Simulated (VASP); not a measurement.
Write the native input for VASP 6.6.1 that does the following.

| Property | Result |
| --- | --- |
| Task | single point |
| Functional | PBEsol |
| Potentials or basis | VASP PAW PBE potentials, release 64 (Na_pv, Zn, Rh_pv) |
| Cutoff | 500 eV |
| k mesh | 6 × 6 × 6 |
| Occupations | fermi-dirac, width 0.0884 eV |
| Spin | no spin polarisation |
| Dipole correction | no |
| Further INCAR settings | ALGO = Normal; EDIFF = 1e-06; NBANDS = 31 |

The structure of NaZn2Rh lies in POSCAR:

```
NaZn2Rh
1.0
    3.4171200000      0.0000000000      0.0000000000
   -1.7085600000      2.9593160000      0.0000000000
    0.0000000000     -1.9728730000      5.7106430000
Na Zn Rh
1 2 1
Direct
    0.0000000000      0.0000000000      0.0000000000
    0.2340000000      0.4680000000      0.7020000000
    0.7660000000      0.5320000000      0.2980000000
    0.5000000000      0.0000000000      0.5000000000
```

These files were run (other wordings do the same):

INCAR

```
PREC = Accurate
ENCUT = 500
EDIFF = 1E-6
ISMEAR = -1
SIGMA = 0.0884
LREAL = F
LASPH = T
NELM = 120
ALGO = Normal
ISIF = 2
LWAVE = F
LCHARG = F
GGA = PS
NBANDS = 31
GGA_COMPAT = F
```

KPOINTS

```
regular mesh
0
Gamma
  6 6 6
```

Potentials or basis: VASP PAW PBE potentials, release 64 (Na_pv, Zn, Rh_pv).

Launch:

```sh
$ cat potpaw_PBE.64/Na_pv/POTCAR potpaw_PBE.64/Zn/POTCAR potpaw_PBE.64/Rh_pv/POTCAR > POTCAR
$ mpirun -np 1 vasp_std > vasp.out
```

It gave:

| Quantity | Value |
| --- | --- |
| Pressure | 32.2 GPa |
| Largest force | 1.427 eV/Å |
| Band gap on the k mesh | zero (bands 23 and 24 overlap by 0.32 eV) |

Caveat: the stress differs along the axes, from 27 to 35 GPa; the PAW data sets were made with another functional, which shifts forces and pressure a little.

Run time: 32 s on 1 thread of Intel Xeon 8481C, on a shared host, peak memory 0.21 GiB.
